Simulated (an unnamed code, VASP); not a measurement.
## One calculation of Al2O3, two programs

```
CELL_PARAMETERS angstrom
2.46003 1.42030 4.17712
-2.46003 1.42030 4.17712
0.00000 -2.84059 4.17712
ATOMIC_POSITIONS crystal
Al 0.84832 0.84832 0.84832
Al 0.65168 0.65168 0.65168
Al 0.15168 0.15168 0.15168
Al 0.34832 0.34832 0.34832
O 0.05616 0.44384 0.75000
O 0.75000 0.05616 0.44384
O 0.44384 0.75000 0.05616
O 0.94384 0.55616 0.25000
O 0.25000 0.94384 0.55616
O 0.55616 0.25000 0.94384
```

Alike in both runs: task single point; functional PBE; k mesh 6 × 6 × 6; occupations gaussian, width 0.05 eV; no spin polarisation.

```csv
,VASP,unnamed code
version,VASP 6.6.1,unnamed code
potentials or method,"VASP PAW PBE potentials, release 64 (Al, O)","scalar-relativistic, plane waves, PAW"
plane-wave cutoff (eV),520,520
valence electrons in the cell,48,48
```

|  | VASP | unnamed code | unnamed code less VASP |
| --- | --- | --- | --- |
| gap on the k mesh at the Fermi level (eV) | 5.37 | 5.37 | +0.009 |
| least direct gap on the mesh (eV) | 5.37 | 5.37 | +0.009 |
| pressure (GPa) | 0.4 | 0.4 | +0.03 |
| traceless stress, the component that is largest in VASP (GPa) | 20.90 | 20.88 | -0.023 |
| rms of the force components (eV/Å) | 0.566 | 0.560 | -0.0062 |

Atom by atom the forces differ by 0.007 eV/Å (rms over components).

Time and hardware:

|  | VASP | unnamed code |
| --- | --- | --- |
| wall time | not given | 8.1 s |
| run on | 1 core | 2 threads |
| processor | AMD EPYC 9R45 (Zen 5) | Arm Neoverse N1 |
| launch command | `mpirun -np 1 vasp_std > vasp.out` | `dft run input.yaml --threads 2 --pin off --max-ram 4096MiB --backend cpu --events-out ev --progress --plain --runs-dir out` |

Each run was timed once on a host shared with other jobs, which can slow it. A run may also have computed things that aren't shown. The unnamed code was a development build.
